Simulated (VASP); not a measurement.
# AgCl (P2_1/m) in VASP: single point with PBE

Aim: the single point of AgCl with PBE.

Everything below comes from runs of VASP 6.6.1. Logs are shortened: lines on timing, memory, paths and dates and some standing lists are left out, and cuts for length are marked.

### Step 1. The cell of the first run

Symmetry: P2_1/m, No. 11, monoclinic system. Conventional cell: a = 5.612 Å, b = 3.968 Å, c = 12.232 Å, α = 90.00°, β = 103.22°, γ = 90.00°. Ag (site symmetry m) has 6 Cl at 2.81 Å within 3.7 Å. Within 3.7 Å of Ag (site symmetry m) lie 4 Cl at 2.81 Å and 2 Ag at 2.81 Å. Within 3.7 Å of Ag (site symmetry m) lie 6 Cl at 2.81 Å. Cl (site symmetry m) has 4 Ag at 2.81 Å and 2 Cl at 2.81 Å within 3.7 Å. Within 3.7 Å of Cl (site symmetry m) lie 6 Ag at 2.81 Å. Within 3.7 Å of Cl (site symmetry m) lie 6 Ag at 2.81 Å.

### Step 2. Single point, PBE (the part above a cut slid along it)

INCAR

```
SYSTEM = AgCl
PREC = Accurate
ENCUT = 520
EDIFF = 1E-6
ISMEAR = 0
SIGMA = 0.05
LREAL = .FALSE.
LASPH = .TRUE.
NELM = 60
ALGO = Normal
ISIF = 2
LWAVE = .FALSE.
LCHARG = .TRUE.
GGA = PE
LELF = .TRUE.
LVHAR = .TRUE.
NBANDS = 66
```

KPOINTS

```
Automatic mesh
0
G
  7 5 3
  0 0 0
```

POSCAR

```
AgCl
1.0
    0.0000000000     -3.9680551249      0.0000000000
    0.2747307082      0.0000000000     -5.6051095939
   12.0302714249      0.0000000000     -2.2113317502
Ag Cl
6 6
Direct
    0.7500000000      0.3745632454      0.7500991820
    0.7500000000      0.7078965788      0.0834325153
    0.7500000000      0.5412299121      0.4167658486
    0.2500000000     -0.2078799121      0.9165341514
    0.2500000000      0.1254534213      0.2498674847
    0.2500000000     -0.0412132454      0.5832008180
    0.2500000000      0.2919738411      0.9166318913
    0.2500000000      0.6253071745      0.2499652247
    0.2500000000      0.4586405078      0.5832985580
    0.7500000000     -0.1252905078      0.7500014420
    0.7500000000      0.2080428255      0.0833347753
    0.7500000000      0.0413761589      0.4166681087
```

Potentials or basis: VASP PAW PBE potentials, release 64 (Ag, Cl).

The run is started by

```console
> cat potpaw_PBE.64/Ag/POTCAR potpaw_PBE.64/Cl/POTCAR > POTCAR
> mpirun -np 1 vasp_std > vasp.out
```

OUTCAR:

```text
SYSTEM = AgCl
   PREC = Accurate
   ENCUT = 520
   EDIFF = 1E-6
   ISMEAR = 0
   LREAL = .FALSE.
   LASPH = .TRUE.
   NELM = 60
   ISIF = 2
   GGA = PE

 ion  position               nearest neighbor table
   1  0.750  0.375  0.750-   7 2.81   7 2.81  10 2.81  10 2.81   9 2.81   9 2.81
   2  0.750  0.708  0.083-   8 2.81   8 2.81  11 2.81  11 2.81   4 2.81   4 2.81
   3  0.750  0.541  0.417-   9 2.81   9 2.81  12 2.81  12 2.81   8 2.81   8 2.81
   4  0.250  0.792  0.917-  10 2.81  10 2.81   7 2.81   7 2.81   2 2.81   2 2.81
   5  0.250  0.125  0.250-  11 2.81  11 2.81   8 2.81   8 2.81  12 2.81  12 2.81
   6  0.250  0.959  0.583-  12 2.81  12 2.81   9 2.81   9 2.81  10 2.81  10 2.81
   7  0.250  0.292  0.917-   1 2.81   1 2.81   4 2.81   4 2.81
   8  0.250  0.625  0.250-   2 2.81   2 2.81   5 2.81   5 2.81   3 2.81   3 2.81
   9  0.250  0.459  0.583-   3 2.81   3 2.81   6 2.81   6 2.81   1 2.81   1 2.81
  10  0.750  0.875  0.750-   4 2.81   4 2.81   1 2.81   1 2.81   6 2.81   6 2.81
  11  0.750  0.208  0.083-   5 2.81   5 2.81   2 2.81   2 2.81
  12  0.750  0.041  0.417-   6 2.81   6 2.81   3 2.81   3 2.81   5 2.81   5 2.81

  LATTYP: Found a simple monoclinic cell.
 ALAT       =     5.6118384262
 B/A-ratio  =     0.7070864882
 C/A-ratio  =     2.1796457766
 COS(beta)  =    -0.2287173123

  Lattice vectors:

 A1 = (   0.2747307082,   0.0000000000,  -5.6051095939)
 A2 = (   0.0000000000,  -3.9680551249,   0.0000000000)
 A3 = ( -12.0302714249,   0.0000000000,   2.2113317502)

Analysis of symmetry for initial positions (statically):
=====================================================================
 Subroutine PRICEL returns:
 Original cell was already a primitive cell.

 Routine SETGRP: Setting up the symmetry group for a
 simple monoclinic supercell.

 Subroutine GETGRP returns: Found  4 space group operations
 (whereof  1 operations were pure point group operations)
 out of a pool of  4 trial point group operations.

The static configuration has the point symmetry C_1 .
 The point group associated with its full space group is C_2h.

Analysis of symmetry for dynamics (positions and initial velocities):
=====================================================================
 Subroutine PRICEL returns:
 Original cell was already a primitive cell.

 Routine SETGRP: Setting up the symmetry group for a
 simple monoclinic supercell.

 Subroutine GETGRP returns: Found  4 space group operations
 (whereof  1 operations were pure point group operations)
 out of a pool of  4 trial point group operations.

The dynamic configuration has the point symmetry C_1 .
 The point group associated with its full space group is C_2h.

 Subroutine INISYM returns: Found  4 space group operations
 (whereof  1 operations are pure point group operations),
 and found     1 'primitive' translations

----------------------------------------------------------------------------------------

                                     Primitive cell

  volume of cell :     265.1592

  direct lattice vectors                    reciprocal lattice vectors
     0.000000000 -3.968055125  0.000000000     0.000000000 -0.252012628  0.000000000
     0.274730708  0.000000000 -5.605109594    -0.033092142  0.000000000 -0.180030633
    12.030271425  0.000000000 -2.211331750     0.083879357  0.000000000  0.004111291

  length of vectors
     3.968055125  5.611838426 12.231819925     0.252012628  0.183046766  0.083980052

  position of ions in fractional coordinates (direct lattice)
     0.750000000  0.374563245  0.750099182
     0.750000000  0.707896579  0.083432515
     0.750000000  0.541229912  0.416765849
     0.250000000  0.792120088  0.916534151
     0.250000000  0.125453421  0.249867485
     0.250000000  0.958786755  0.583200818
     0.250000000  0.291973841  0.916631891
     0.250000000  0.625307175  0.249965225
     0.250000000  0.458640508  0.583298558
     0.750000000  0.874709492  0.750001442
     0.750000000  0.208042826  0.083334775
     0.750000000  0.041376159  0.416668109

  ion indices of the primitive-cell ions
   primitive index   ion index
                 1           1
                 2           2
                 3           3
                 4           4
                 5           5
                 6           6
                 7           7
                 8           8
                 9           9
                10          10
                11          11
                12          12

----------------------------------------------------------------------------------------

 KPOINTS: Automatic mesh

Automatic generation of k-mesh.
 Grid dimensions read from file:
 generate k-points for:    7    5    3

 Generating k-lattice:

  Cartesian coordinates                     Fractional coordinates (reciprocal lattice)
     0.000000000 -0.036001804  0.000000000     0.142857143  0.000000000  0.000000000
    -0.006618428  0.000000000 -0.036006127     0.000000000  0.200000000  0.000000000
     0.027959786  0.000000000  0.001370430     0.000000000  0.000000000  0.333333333

  Length of vectors
     0.036001804  0.036609353  0.027993351

  Shift w.r.t. Gamma in fractional coordinates (k-lattice)
     0.000000000  0.000000000  0.000000000

 Subroutine IBZKPT returns following result:
 ===========================================

 Found     32 irreducible k-points:

 Following reciprocal coordinates:
            Coordinates               Weight
  0.000000  0.000000  0.000000      1.000000
  0.142857  0.000000  0.000000      2.000000
  0.285714  0.000000  0.000000      2.000000
  0.428571  0.000000  0.000000      2.000000
  0.000000  0.200000  0.000000      2.000000
  0.142857  0.200000  0.000000      4.000000
[... 16 lines left out ...]
  0.285714  0.400000  0.333333      4.000000
  0.428571  0.400000  0.333333      4.000000
 [... further k-points ...]
   k-points           NKPTS =     32   k-points in BZ     NKDIM =     32   number of bands    NBANDS=     66
   number of dos      NEDOS =    301   number of ions     NIONS =     12
   total plane-waves  NPLWV = 120960
   dimension x,y,z NGX =    30 NGY =   42 NGZ =   96
   dimension x,y,z NGXF=    60 NGYF=   84 NGZF=  192
   ions per type =               6   6
   NGX,Y,Z   is equivalent  to a cutoff of  12.57, 12.44, 13.05 a.u.
   NGXF,Y,Z  is equivalent  to a cutoff of  25.14, 24.88, 26.10 a.u.
 SYSTEM =  AgCl
   PREC   = accura    normal or accurate (medium, high low for compatibility)
   ISTART =      0    job   : 0-new  1-cont  2-samecut
   ICHARG =      2    charge: 1-file 2-atom 10-const
   ISPIN  =      1    spin polarized calculation?
   LNONCOLLINEAR =      F non collinear calculations
   LSORBIT =      F    spin-orbit coupling
   LASPH  =      T    aspherical Exc in radial PAW
   ENCUT  =  520.0 eV  38.22 Ry    6.18 a.u.   7.38 10.43 22.74*2*pi/ulx,y,z
   NELM   =     60;   NELMIN=  2; NELMDL= -5     # of ELM steps
   EDIFF  = 0.1E-05   stopping-criterion for ELM
   LREAL  =      F    real-space projection
   EDIFFG = 0.1E-04   stopping-criterion for IOM
   NSW    =      0    number of steps for IOM
   IBRION =     -1    ionic relax: 0-MD 1-quasi-New 2-CG
   NFREE  =      0    steps in history (QN), initial steepest desc. (CG)
   ISIF   =      2    stress and relaxation
   ISYM   =      2    0-nonsym 1-usesym 2-fastsym
   POTIM  = 0.5000    time-step for ionic-motion
   TEBEG  =    0.0;   TEEND  =   0.0 temperature during run
   PSTRESS=    0.0 pullay stress
   NELECT =     108.0000    total number of electrons
   NUPDOWN=      -1.0000    fix difference up-down
   EMIN   =  10.00;   EMAX   =-10.00  energy-range for DOS
   EFERMI =   0.00;   METHOD = LEGACY
   ISMEAR =     0;   SIGMA  =   0.05  broadening in eV -4-tet -1-fermi 0-gaus
   EFERMI_NEDOS =   21; number of points for ismear=-14 and -15
   IALGO  =     38    algorithm
   IMIX   =      4    mixing-type and parameters
     AMIX     =   0.40;   BMIX     =  1.00
     AMIX_MAG =   1.60;   BMIX_MAG =  1.00
  volume/ion in A,a.u.               =      22.10       149.12
  Fermi-wavevector in a.u.,A,eV,Ry     =   1.213521  2.293222 20.036380  1.472632
  Thomas-Fermi vector in A             =   2.348970
   LORBIT       =      0    0 simple, 1 ext, 2 COOP (PROOUT), +10 PAW based schemes
   GGA     = PE    functional components
   LHFCALC =     F    Hartree Fock is set to
   AEXX    =    0.0000 exact exchange contribution
   IVDW    =     0    specifies the selected vdW correction
   LEPSILON=     F    determine dielectric tensor
   LRPA    =     F    only Hartree local field effects (RPA)
 non-spin polarized calculation
 Gauss-broadening in eV      SIGMA  =   0.05
  energy-cutoff  :      520.00
  volume of cell :      265.16
 maximum number of plane-waves:      7179
 NGX is ok and might be reduce to    30

 number of electron     107.9999988 magnetization

 Free energy of the ion-electron system (eV)
  ---------------------------------------------------
  ext. energy  EPLUGINS =         0.00000000
  ---------------------------------------------------
  free energy    TOTEN  =       -30.95781146 eV

  energy without entropy =      -30.95057015  energy(sigma->0) =      -30.95419080

 E-fermi :   3.5993     XC(G=0):  -9.7961

 val. band max:        3.5903742489   @ k =   0.4286  -0.4000   0.3333
 cond. band min:       3.7187332061   @ k =   0.0000   0.2000   0.0000
 fundamental gap:      0.1283589572
 Fermi energy:         3.5992721289

 k-point     1 :       0.0000    0.0000    0.0000
  band No.  band energies     occupation
      1     -11.5819      2.00000
      2     -11.4303      2.00000
      3     -11.2972      2.00000
      4     -11.1835      2.00000
      5     -11.1826      2.00000
      6     -10.0773      2.00000
[... 1645 lines left out ...]
     65      10.1437      0.00000
     66      10.3117      0.00000

 [... further k-points ...]

------------------------ aborting loop because EDIFF is reached ----------------------------------------

  FORCE on cell =-STRESS in cart. coord.  units (eV):
  Direction    XX          YY          ZZ          XY          YZ          ZX
  --------------------------------------------------------------------------------------
  -------------------------------------------------------------------------------------
  Total        1.9684495      1.9138652     -3.8347398      0.0000000      0.0000000      0.2991768
  in kB       11.8940056     11.5641902    -23.1707330      0.0000000      0.0000000      1.8077223
  external PRESSURE =       0.0958209 kB  Pullay stress =       0.0000000 kB

 VOLUME and BASIS-vectors are now :
 -----------------------------------------------------------------------------
  energy-cutoff  :      520.00
  volume of cell :      265.16
      direct lattice vectors                 reciprocal lattice vectors
     0.000000000 -3.968055125  0.000000000     0.000000000 -0.252012628  0.000000000
     0.274730708  0.000000000 -5.605109594    -0.033092142  0.000000000 -0.180030633
    12.030271425  0.000000000 -2.211331750     0.083879357  0.000000000  0.004111291

 POSITION                                       TOTAL-FORCE (eV/Angst)
 -----------------------------------------------------------------------------------
      9.12680     -2.97604     -3.75819         0.370580     -0.000000      0.016191
      1.19820     -2.97604     -4.15233         0.392008     -0.000000      0.019215
      5.16250     -2.97604     -3.95526         0.037889     -0.000000      0.000738
     11.24377     -0.99201     -6.46668        -0.392008      0.000000     -0.019215
      3.04044     -0.99201     -1.25572        -0.370580     -0.000000     -0.016191
      7.27947     -0.99201     -6.66376        -0.037889     -0.000000     -0.000738
     11.10754     -0.99201     -3.66352        -2.001815     -0.000000     -0.101352
      3.17894     -0.99201     -4.05767        -0.122879     -0.000000     -0.003469
      7.14324     -0.99201     -3.86060        -0.079965     -0.000000     -0.001393
      9.26303     -2.97604     -6.56134         0.122879     -0.000000      0.003469
      1.05970     -2.97604     -1.35038         2.001815     -0.000000      0.101352
      5.02400     -2.97604     -1.15331         0.079965     -0.000000      0.001393
 -----------------------------------------------------------------------------------
    total drift:                               -0.000000     -0.000000     -0.000002

  FREE ENERGIE OF THE ION-ELECTRON SYSTEM (eV)
  ---------------------------------------------------
  free  energy   TOTEN  =       -30.9578114577 eV

  energy  without entropy=      -30.9505701467  energy(sigma->0) =      -30.95419080
```

Run time: 18 min. Hardware: 1 thread of Intel Xeon 8259CL, shared host; peak memory 0.58 GiB.

What came out:

```yaml
Free_energy: -30.9578 eV
Pressure: 0.0 GPa
Largest_force: 2.004 eV/Å
Band_gap_on_the_k_mesh: zero (bands 54 and 55 overlap by 0.21 eV)
```

Forces on the atoms (eV/Å):
```
Ag   0.371  0.000  0.016
Ag   0.392  0.000  0.019
Ag   0.038  0.000  0.001
Ag  -0.392  0.000 -0.019
Ag  -0.371  0.000 -0.016
Ag  -0.038  0.000 -0.001
Cl  -2.002  0.000 -0.101
Cl  -0.123  0.000 -0.003
Cl  -0.080  0.000 -0.001
Cl   0.123  0.000  0.003
Cl   2.002  0.000  0.101
Cl   0.080  0.000  0.001
```

Levels at points of the mesh, in eV from the Fermi level:
| k point | band 52 | band 53 | band 54 | band 55 | band 56 | band 57 |
| --- | --- | --- | --- | --- | --- | --- |
| (0.00, 0.00, 0.00) | -0.99 | -0.73 | -0.68 | -0.05 | 1.71 | 2.56 |

Caveat: the cell differs from its parent crystal (the part above a cut slid along it); semilocal functionals underestimate gaps, and a narrow one can read as zero; forces of over 1 eV/Å act on the atoms, so gaps and moduli don't describe the material at rest.

The gap in the log of VASP goes by the Fermi energy; the results here count the filled bands.